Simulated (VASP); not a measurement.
Write the native input for VASP 6.6.1 that does the following.

| Property | Result |
| --- | --- |
| Task | single point |
| Functional | LDA |
| Potentials or basis | VASP PAW LDA potentials, release 64 (Os) |
| Cutoff | 600 eV |
| k mesh | 17 × 17 × 17 |
| Occupations | fermi-dirac, width 0.1 eV |
| Spin | no spin polarisation |
| Dipole correction | no |
| Further INCAR settings | ALGO = Normal; EDIFF = 1e-06; NBANDS = 10 |

The structure of Os lies in POSCAR:

```
Os
1.0
    0.0000000000      1.8886492655      1.8886492655
    1.8886492655      0.0000000000      1.8886492655
    1.8886492655      1.8886492655      0.0000000000
Os
1
Direct
    0.0000000000      0.0000000000      0.0000000000
```

This isn't the form of Os at room conditions, which is hcp.

The input as run:

INCAR

```
  PREC = Accurate
  ENCUT = 600
  EDIFF = 1E-6
  ISMEAR = -1
  SIGMA = 0.1
  LREAL = F
  LASPH = T
  NELM = 120
  ALGO = Normal
  ISIF = 2
  LWAVE = F
  LCHARG = F
  NBANDS = 10
  GGA_COMPAT = F
```

KPOINTS

```
regular mesh
0
Gamma
  17 17 17
```

Potentials or basis: VASP PAW LDA potentials, release 64 (Os).

Run with:

```sh
$ cat potpaw_LDA.64/Os/POTCAR > POTCAR
$ mpirun -np 1 vasp_std > vasp.out
```

It gave:

| Property | Result |
| --- | --- |
| Pressure | 11.1 GPa |
| Band gap on the k mesh | zero (bands 4 and 5 overlap by 4.20 eV) |

Caveat: the cell stands under pressure; spin-orbit coupling is left out, which moves the levels of the heavy elements.

Run time: 16 s on 1 thread of Intel Xeon 8481C, on a shared host, peak memory 0.15 GiB.
